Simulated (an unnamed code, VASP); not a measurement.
**Two plane-wave programs on Ca2Cl**

```xyz
9
Lattice="5.1949 2.9993 3.0190 -5.1949 2.9993 3.0190 0.0000 -5.9985 3.0190" Properties=species:S:1:pos:R:3 pbc="T T T"
Ca   -2.1263    1.2276    3.2945
Ca    0.0000   -2.4553    3.2945
Ca    2.1263    1.2276    3.2945
Ca    2.1263   -1.2276    5.7625
Ca   -2.1263   -1.2276    5.7625
Ca    0.0000    2.4553    5.7625
Cl    0.0000    2.9993    3.0190
Cl   -2.5974   -1.4996    3.0190
Cl    2.5974   -1.4996    3.0190
```

Alike in both runs: task relaxation of cell and atoms; functional PBE; k mesh 3 × 3 × 3; occupations gaussian, width 0.1 eV; no spin polarisation.

|  | VASP | unnamed code |
| --- | --- | --- |
| version | VASP 6.6.1 | unnamed code |
| potentials or method | VASP PAW PBE potentials, release 64 (Ca_sv, Cl), cutoff 600 eV | scalar-relativistic, plane waves, PAW |
| valence electrons in the cell | 81 | 81 |

The unnamed code gave:

* gap on the k mesh at the Fermi level, each at its own relaxed structure (eV): none
* relaxed volume (Å³/atom): 36.66
* relaxed cell length with the largest relative difference (Å): 7.090

Q: What did VASP give for the same quantities?

A: gap on the k mesh at the Fermi level, each at its own relaxed structure (eV): none; relaxed volume (Å³/atom): 36.72; relaxed cell length with the largest relative difference (Å): 7.087.

A gap of «none» marks a metal or a gap that the smearing closes.

Noted on VASP's run: the volume moved by over 15 %.

How long it took:

|  | VASP | unnamed code |
| --- | --- | --- |
| wall time | not given | 104 s |
| run on | 1 core | 1 thread |
| processor | Intel Xeon 8259CL | Intel Xeon at 2.5 GHz (Skylake/Cascade Lake) |
| launch command | `mpirun -np 1 vasp_std > vasp.out` | `dft run input.yaml --threads 1 --pin off --max-ram 2560MiB --backend cpu --events-out ev --progress --plain --runs-dir out` |

Each time is that of a single run on a shared host, so it is rough. The unnamed code's time covers its whole relaxation, of 6 steps. The unnamed code was a development build. These times show the scale of the cost.
